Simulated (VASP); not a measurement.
# LiBiSe2 (P1) in VASP: relaxation of cell and atoms with PBEsol

Aim: the relaxation of cell and atoms of LiBiSe2 with PBEsol.

Everything below comes from runs of VASP 6.6.1. Logs are shortened: lines on timing, memory, paths and dates and some standing lists are left out, and cuts for length are marked.

**1. The cell of the first run**

The typed cell holds 8 atoms: a = 3.993 Å, b = 4.118 Å, c = 12.050 Å, α = 89.85°, β = 89.57°, γ = 91.49°.

**2. Relaxation of cell and atoms, PBEsol**

File INCAR:

```
SYSTEM = LiBiSe2
PREC = Accurate
ENCUT = 600
EDIFF = 1E-7
ISMEAR = -1
SIGMA = 0.05
LREAL = .FALSE.
LASPH = .TRUE.
NELM = 60
ALGO = Normal
ISIF = 3
LWAVE = .FALSE.
LCHARG = .FALSE.
GGA = PS
IBRION = 2
NSW = 100
EDIFFG = -0.01
```

File KPOINTS:

```
regular mesh
0
G
  4 4 2
  0 0 0
```

File POSCAR:

```
LiBiSe2
1.0
    3.9929201895     -0.0527017072      0.0153609704
   -0.0527017072      4.1180631004      0.0055963994
    0.0451104905      0.0164349203     12.0496718363
Li Se Bi
2 4 2
Direct
    0.4842156522     -0.0071516875      0.8853993533
   -0.0434475393      0.4949591299      0.1166444495
    0.4850583740      0.0231558130      0.1045850630
    0.0534548420      0.5141664925      0.3900839338
    0.4686398767     -0.0063979522      0.6331957813
   -0.0385203887      0.5058120072      0.8898673206
    0.5177041865     -0.0054043806      0.3309078568
    0.0300478276      0.4553630598      0.6629370237
```

Potentials or basis: VASP PAW PBE potentials, release 64 (Li_sv, Se, Bi_d).

Command:

```sh
> cat potpaw_PBE.64/Li_sv/POTCAR potpaw_PBE.64/Se/POTCAR potpaw_PBE.64/Bi_d/POTCAR > POTCAR
> mpirun -np 1 vasp_std > vasp.out
```

OUTCAR:

```text
SYSTEM = LiBiSe2
   PREC = Accurate
   ENCUT = 600
   EDIFF = 1E-7
   ISMEAR = -1
   LREAL = .FALSE.
   LASPH = .TRUE.
   NELM = 60
   ISIF = 3
   GGA = PS
   IBRION = 2
   NSW = 100
   EDIFFG = -0.01

 ion  position               nearest neighbor table
   1  0.484  0.993  0.885-   3 2.64
   2  0.957  0.495  0.117-   3 2.68
   3  0.485  0.023  0.105-   1 2.64   2 2.68   7 2.73
   4  0.053  0.514  0.390-   7 2.76   7 2.95   7 3.04   7 3.08   8 3.30
   5  0.469  0.994  0.633-   8 2.64   8 2.81   8 2.93   8 3.21
   6  0.961  0.506  0.890-   8 2.76
   7  0.518  0.995  0.331-   3 2.73   4 2.76   4 2.95   4 3.04   4 3.08
   8  0.030  0.455  0.663-   5 2.64   6 2.76   5 2.81   5 2.93   5 3.21   4 3.30

  LATTYP: Found a triclinic cell.
 ALAT       =     3.9932975182
 B/A-ratio  =     1.4550743542
 C/A-ratio  =     3.0174980525
 COS(alpha) =     0.0033080242
 COS(beta)  =     0.0075719849
 COS(gamma) =     0.7056689450

  Lattice vectors:

 A1 = (  -3.9929201895,   0.0527017072,  -0.0153609704)
 A2 = (  -4.0456218967,   4.1707648076,  -0.0097645710)
 A3 = (  -0.0451104905,  -0.0164349203, -12.0496718363)

Analysis of symmetry for initial positions (statically):
=====================================================================
 Subroutine PRICEL returns:
 Original cell was already a primitive cell.

 Routine SETGRP: Setting up the symmetry group for a
 triclinic supercell.

 Subroutine GETGRP returns: Found  1 space group operations
 (whereof  1 operations were pure point group operations)
 out of a pool of  2 trial point group operations.

The static configuration has the point symmetry C_1 .

Analysis of symmetry for dynamics (positions and initial velocities):
=====================================================================
 Subroutine PRICEL returns:
 Original cell was already a primitive cell.

 Routine SETGRP: Setting up the symmetry group for a
 triclinic supercell.

 Subroutine GETGRP returns: Found  1 space group operations
 (whereof  1 operations were pure point group operations)
 out of a pool of  2 trial point group operations.

The dynamic configuration has the point symmetry C_1 .

 Subroutine INISYM returns: Found  1 space group operations
 (whereof  1 operations are pure point group operations),
 and found     1 'primitive' translations

----------------------------------------------------------------------------------------

[... 100 lines left out ...]
   LREAL  =      F    real-space projection
   EDIFFG = -.1E-01   stopping-criterion for IOM
   NSW    =    100    number of steps for IOM
   IBRION =      2    ionic relax: 0-MD 1-quasi-New 2-CG
   NFREE  =      1    steps in history (QN), initial steepest desc. (CG)
   ISIF   =      3    stress and relaxation
   ISYM   =      2    0-nonsym 1-usesym 2-fastsym
   POTIM  = 0.5000    time-step for ionic-motion
   TEBEG  =    0.0;   TEEND  =   0.0 temperature during run
   PSTRESS=    0.0 pullay stress
   NELECT =      60.0000    total number of electrons
   NUPDOWN=      -1.0000    fix difference up-down
   EMIN   =  10.00;   EMAX   =-10.00  energy-range for DOS
   EFERMI =   0.00;   METHOD = LEGACY
   ISMEAR =    -1;   SIGMA  =   0.05  broadening in eV -4-tet -1-fermi 0-gaus
   EFERMI_NEDOS =   21; number of points for ismear=-14 and -15
   IALGO  =     38    algorithm
   IMIX   =      4    mixing-type and parameters
     AMIX     =   0.40;   BMIX     =  1.00
     AMIX_MAG =   1.60;   BMIX_MAG =  1.00
  volume/ion in A,a.u.               =      24.76       167.10
  Fermi-wavevector in a.u.,A,eV,Ry     =   1.099425  2.077613 16.445857  1.208736
  Thomas-Fermi vector in A             =   2.235820
   LORBIT       =      0    0 simple, 1 ext, 2 COOP (PROOUT), +10 PAW based schemes
   GGA     = PS    functional components
   LHFCALC =     F    Hartree Fock is set to
   AEXX    =    0.0000 exact exchange contribution
   IVDW    =     0    specifies the selected vdW correction
   LEPSILON=     F    determine dielectric tensor
   LRPA    =     F    only Hartree local field effects (RPA)
 conjugate gradient relaxation of ions
 non-spin polarized calculation
  energy-cutoff  :      600.00
  volume of cell :      198.10
 maximum number of plane-waves:      6652
   NGX = 15   NGY = 17   NGZ = 49

--------------------------------------- Ionic step        1  -------------------------------------------

 number of electron      60.0000002 magnetization

 Free energy of the ion-electron system (eV)
  ---------------------------------------------------
  ext. energy  EPLUGINS =         0.00000000
  ---------------------------------------------------
  free energy    TOTEN  =       -32.64019140 eV

  energy without entropy =      -32.62914631  energy(sigma->0) =      -32.63466886

------------------------ aborting loop because EDIFF is reached ----------------------------------------

  FORCE on cell =-STRESS in cart. coord.  units (eV):
  Direction    XX          YY          ZZ          XY          YZ          ZX
  --------------------------------------------------------------------------------------
  -------------------------------------------------------------------------------------
  Total        1.9763218      1.0381110     -3.9382811      0.8740976     -0.1317471     -0.0440447
  in kB       15.9841625      8.3960694    -31.8521633      7.0695562     -1.0655488     -0.3562259
  external PRESSURE =      -2.4906438 kB  Pullay stress =       0.0000000 kB
[... 107 lines left out ...]
  FREE ENERGIE OF THE ION-ELECTRON SYSTEM (eV)
  ---------------------------------------------------
  free  energy   TOTEN  =       -32.8482685976 eV

  energy  without entropy=      -32.8461720280  energy(sigma->0) =      -32.84722031

[... ionic steps 4 to 37 ...]

--------------------------------------- Ionic step       38  -------------------------------------------

 number of electron      60.0000002 magnetization

------------------------ aborting loop because EDIFF is reached ----------------------------------------
[... 79 lines left out ...]
--------------------------------------- Ionic step       40  -------------------------------------------

 number of electron      60.0000002 magnetization

 Free energy of the ion-electron system (eV)
  ---------------------------------------------------
  ext. energy  EPLUGINS =         0.00000000
  ---------------------------------------------------
  free energy    TOTEN  =       -33.01997984 eV

  energy without entropy =      -33.01967476  energy(sigma->0) =      -33.01982730

 E-fermi :   3.9067     XC(G=0):  -9.3021

 val. band max:        3.5342346737   @ k =   0.0000   0.2500  -0.0000
 cond. band min:       4.2449703245   @ k =   0.0000   0.5000  -0.0000
 fundamental gap:      0.7107356508
 Fermi energy:         3.9066709621

 k-point     1 :       0.0000    0.0000    0.0000
  band No.  band energies     occupation
      1     -41.2786      2.00000
      2     -41.2754      2.00000
      3     -19.2799      2.00000
      4     -19.2773      2.00000
      5     -19.2535      2.00000
      6     -19.2509      2.00000
[... 804 lines left out ...]
  FREE ENERGIE OF THE ION-ELECTRON SYSTEM (eV)
  ---------------------------------------------------
  free  energy   TOTEN  =       -33.0199798399 eV

  energy  without entropy=      -33.0196747598  energy(sigma->0) =      -33.01982730

 reached required accuracy - stopping structural energy minimisation
```

OSZICAR:

```text
N       E                     dE             d eps       ncg     rms          rms(c)
DAV:   1     0.613236014269E+03    0.61324E+03   -0.29935E+04  1448   0.187E+03
DAV:   2     0.502979170733E+02   -0.56294E+03   -0.54888E+03  1528   0.462E+02
DAV:   3    -0.286682822564E+02   -0.78966E+02   -0.76748E+02  2044   0.171E+02
DAV:   4    -0.341580599596E+02   -0.54898E+01   -0.54467E+01  2068   0.426E+01
[... 378 lines left out ...]
DAV:   1    -0.330199767580E+02   -0.10914E-04   -0.55142E-03  1552   0.385E-01    0.239E-02
DAV:   2    -0.330199864295E+02   -0.96715E-05   -0.23946E-04  2000   0.106E-01    0.131E-02
DAV:   3    -0.330199811603E+02    0.52692E-05   -0.11085E-05  2184   0.240E-02    0.594E-03
DAV:   4    -0.330199798904E+02    0.12699E-05   -0.40586E-06  1940   0.140E-02    0.145E-03
DAV:   5    -0.330199798399E+02    0.50517E-07   -0.64821E-07  1488   0.601E-03
  40 F= -.33019980E+02 E0= -.33019827E+02  d E =-.140921E-04
```

CONTCAR:

```text
LiBiSe2
   1.00000000000000
     4.0565702139922770   -0.0005192764301412    0.0018113878645346
     0.0007801716025091    4.0565257233787237    0.0094974638784420
     0.0070381644684956    0.0299460547143169   12.0076035679342183
  Li              Se              Bi
     2     4     2
Direct
     0.4908532934934364    0.9890895996417726    0.8893732143684252
     0.9971175931500924    0.5046501623536204    0.1144872103123487
     0.4977207169238080    0.0053607939452354    0.1194574926299486
     0.9957524201056341    0.4983794116087751    0.3837044982017347
     0.4942780934570694    0.9951390462354621    0.6194870415905356
     0.9917807117463486    0.4879894741680431    0.8838064025696951
     0.4958811448697498    0.9983211738471083    0.3375624301475513
     0.9937688572538637    0.4955728202999982    0.6657424921797717

  0.00000000E+00  0.00000000E+00  0.00000000E+00
  0.00000000E+00  0.00000000E+00  0.00000000E+00
  0.00000000E+00  0.00000000E+00  0.00000000E+00
  0.00000000E+00  0.00000000E+00  0.00000000E+00
  0.00000000E+00  0.00000000E+00  0.00000000E+00
  0.00000000E+00  0.00000000E+00  0.00000000E+00
  0.00000000E+00  0.00000000E+00  0.00000000E+00
  0.00000000E+00  0.00000000E+00  0.00000000E+00
```

It took 51 min on 1 thread of Intel Xeon Platinum 8488C (Sapphire Rapids), shared host; peak memory 0.42 GiB.

Results:

```yaml
Free_energy: -33.0200 eV
Relaxed_volume: 24.70 Å³/atom
Relaxed_cell: a = 4.057 Å, b = 4.057 Å, c = 12.008 Å, α = 89.72°, β = 89.94°, γ = 90.00°
Space_group_after_relaxing_to_0.1_Å: P-1 (No. 2)
Energy_gained_by_relaxing: 47.5 meV/atom
Ionic_steps: 40
Pressure_after_relaxing: 0.0 GPa
Largest_force_after_relaxing: 0.007 eV/Å
Band_gap_on_the_k_mesh: 0.71 eV (least direct gap 0.82 eV)
```

Forces in eV/Å, atoms in the order of the input:
```
Li   0.001 -0.002 -0.005
Li   0.001  0.001  0.000
Se   0.000  0.002  0.006
Se   0.000  0.000  0.003
Se  -0.002  0.001 -0.005
Se  -0.002 -0.001  0.000
Bi  -0.002 -0.001  0.000
Bi   0.002  0.000  0.002
```

The path:
```tsv
step	energy change (eV)	largest force (eV/Å)	pressure (GPa)	volume (Å³)
1	0.0000	1.3130	-0.25	198.10
2	-0.2079	0.5660	0.47	196.92
3	-0.2081	0.5257	0.44	196.95
4	-0.2654	0.3377	-0.16	198.66
5	-0.3052	0.3814	-1.02	201.64
6	-0.3336	0.2015	0.38	197.01
7	-0.3338	0.1894	0.27	197.35
8	-0.3440	0.1504	0.16	197.38
9	-0.3445	0.1695	0.14	197.39
10	-0.3532	0.1209	-0.03	198.24
11	-0.3544	0.1414	-0.11	198.69
12	-0.3618	0.0838	-0.17	198.61
13	-0.3639	0.1359	-0.21	198.54
14	-0.3683	0.1037	0.28	196.77
15	-0.3683	0.1044	0.29	196.73
16	-0.3725	0.0706	0.14	197.03
17	-0.3731	0.1143	0.06	197.18
18	-0.3748	0.0536	-0.02	197.66
19	-0.3749	0.0525	-0.05	197.82
20	-0.3763	0.0512	-0.07	197.83
21	-0.3768	0.0847	-0.07	197.85
22	-0.3776	0.0714	0.12	197.30
23	-0.3776	0.0684	0.10	197.36
24	-0.3782	0.0456	-0.03	197.78
25	-0.3782	0.0439	-0.03	197.77
26	-0.3786	0.0282	-0.03	197.77
27	-0.3789	0.0353	-0.03	197.78
28	-0.3792	0.0174	-0.03	197.64
29	-0.3792	0.0255	-0.03	197.61
30	-0.3793	0.0166	0.03	197.39
31	-0.3794	0.0186	0.06	197.28
32	-0.3795	0.0129	0.03	197.40
33	-0.3796	0.0193	-0.02	197.54
34	-0.3797	0.0171	-0.01	197.51
35	-0.3797	0.0162	-0.01	197.50
36	-0.3797	0.0136	0.03	197.43
37	-0.3797	0.0123	0.03	197.44
38	-0.3797	0.0116	0.02	197.48
39	-0.3798	0.0127	0.00	197.58
40	-0.3798	0.0066	-0.01	197.59
```

Final structure:
```
Li Se Bi
1.0
     4.05657   -0.00052    0.00181
     0.00078    4.05653    0.00950
     0.00704    0.02995   12.00760
Li Se Bi
2 4 2
Direct
  0.49085 0.98909 0.88937
  0.99712 0.50465 0.11449
  0.49772 0.00536 0.11946
  0.99575 0.49838 0.38370
  0.49428 0.99514 0.61949
  0.99178 0.48799 0.88381
  0.49588 0.99832 0.33756
  0.99377 0.49557 0.66574
```

Caveat: the cutoff is under 1.25 times the usual one of these potentials, so pressure, stress and relaxed cells hold a basis-set (Pulay) error; the PAW data sets were made with another functional, which shifts forces and pressure a little; spin-orbit coupling is left out, which moves the levels of the heavy elements. A k mesh can miss the band edges.
